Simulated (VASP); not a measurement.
Wanted: the native input for a VASP 6.6.1 run.

* Task: single point
* Functional: PBE
* Potentials or basis: VASP PAW PBE potentials, release 64 (Si, Zr_sv, C)
* Cutoff: 520 eV
* k mesh: 1 × 1 × 1
* Occupations: fermi-dirac, width 0.01 eV
* Spin: no spin polarisation
* Dipole correction: no
* Further INCAR settings: LREAL = Auto; ALGO = Normal; EDIFF = 1e-06; NBANDS = 87

The structure of ZrSi15C15 (a cell with a defect) lies in POSCAR:

```
ZrSi15C15
1.0
    6.1879230300      0.0000000600      0.0000000000
   -3.0939615600      5.3588985100      0.0000000000
    0.0000000000      0.0000000000     10.1287833600
Si Zr C
15 1 15
Direct
    0.3234379798      0.1739618653      0.9341998603
   -0.0467845679     -0.0435458885      0.6909309590
   -0.0003917211     -0.0033338941      0.1858913290
    0.3344918798      0.6742019789      0.9392379777
    0.2192508596      0.7784351540      0.4206666140
    0.0080806077      0.4929134214      0.6956165168
    0.0053644528      0.4861045595      0.1885774364
    0.8285614664      0.1634634335      0.9379518410
    0.6918579685      0.3907552932      0.4400511731
    0.4931083931      0.0100595244      0.6835415226
    0.5014430314      0.0171259019      0.1825662505
    0.8320785387      0.6559913280      0.9474851677
    0.6991947196      0.9254155399      0.4159581512
    0.5214421765      0.5296756345      0.6871384995
    0.4923856084      0.5042064084      0.1881008737
    0.1768824457      0.2528790174      0.4740119153
    0.3120118022      0.1735920133      0.7219811837
    0.1682868740      0.3149031441      0.2437293713
   -0.0060686743     -0.0077403966     -0.0041269517
    0.3405658863      0.6822258292      0.7500382553
    0.1711330437      0.8207901272      0.2449148049
    0.0246294418      0.4920688447      0.5091689512
    0.0034195120      0.4925599906      0.0035485999
    0.8232888264      0.1569456762      0.7494002715
    0.6754499330      0.3583445284      0.2490268486
    0.4843222940      0.0519033847      0.4928033133
    0.4934776821      0.0130573420     -0.0066218220
    0.8329714321      0.6381333671      0.7670611290
    0.6631049612      0.8487081723      0.2351360391
    0.7411025437      0.7430853464      0.5395210664
    0.4970629302      0.5047707034     -0.0017447308
```

One way to write it, as run:

INCAR

```
SYSTEM = ZrSi15C15
PREC = Accurate
ENCUT = 520
EDIFF = 1E-6
ISMEAR = -1
SIGMA = 0.01
LREAL = Auto
LASPH = .True.
NELM = 120
ALGO = Normal
ISIF = 2
LWAVE = .False.
LCHARG = .False.
GGA = PE
NBANDS = 87
GGA_COMPAT = .False.
```

KPOINTS

```
regular mesh
0
Gamma
  1 1 1
  0 0 0
```

Potentials or basis: VASP PAW PBE potentials, release 64 (Si, Zr_sv, C).

Run with:

```console
$ cat potpaw_PBE.64/Si/POTCAR potpaw_PBE.64/Zr_sv/POTCAR potpaw_PBE.64/C/POTCAR > POTCAR
$ mpirun -np 1 vasp_gam > vasp.out
```

It gave:

- Pressure: 5.1 GPa
- Largest force: 0.030 eV/Å
- Band gap on the k mesh: 1.17 eV

Caveat: the k points lie up to 1.17 Å⁻¹ apart.

Run time: 2.4 min on 1 thread of Intel Xeon 8259CL, on a shared host, peak memory 0.41 GiB.
